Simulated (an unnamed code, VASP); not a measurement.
## Ca2Si3N3 in VASP and in the unnamed code

```
Ca Si N
1.0
     3.51062    2.02705    2.81526
    -3.51045    2.02458    2.81677
    -0.00204   -4.04836    2.81374
Ca Si N
2 3 3
Cartesian
  -0.0001 0.0032 6.9248
  -0.0003 -0.0007 1.5210
  -0.6797 -1.1724 4.2227
  1.3558 0.0021 4.2225
  -0.6793 1.1758 4.2235
  2.4310 0.1596 2.8152
  -1.3562 -2.0228 5.6296
  2.4308 -0.1546 5.6299
```

Change from the starting cell: cell x1, atoms moved at random (sigma 0.1 Å) and cell strained at random (1.5 %), then relaxed without symmetry.

Alike in both runs: functional PBE; k mesh 6 × 6 × 6; occupations gaussian, width 0.2 eV; no spin polarisation.

The unnamed code relaxed the structure, and its values are those at the end. VASP's run is a single point on that final structure, the one shown.

|  | VASP | unnamed code |
| --- | --- | --- |
| version | VASP 6.6.1 | unnamed code |
| potentials or method | VASP PAW PBE potentials, release 64 (Ca_sv, Si, N) | scalar-relativistic, plane waves, PAW |
| plane-wave cutoff (eV) | 520 | 420 |
| valence electrons in the cell | 47 | 47 |

The unnamed code gave:

```
gap on the k mesh at the Fermi level (eV) : none
pressure (GPa)                            : 0.0
rms of the force components (eV/Å)        : 0.004
```

Task: What did VASP give for the same quantities?

Result: gap on the k mesh at the Fermi level (eV): none; pressure (GPa): 0.1; rms of the force components (eV/Å): 0.010.

A gap of «none» marks a metal or a gap that the smearing closes.

How long it took:

- unnamed code: 7.1 min of wall time on 1 thread of an Arm Neoverse V1, started by `dft run input.yaml --threads 1 --pin off --max-ram 2560MiB --backend cpu --events-out ev --progress --plain --runs-dir out`.

Each run was timed once on a host shared with other jobs, which can slow it. The unnamed code's time covers its whole relaxation, of 7 steps. The unnamed code was a development build. These times show the scale of the cost.
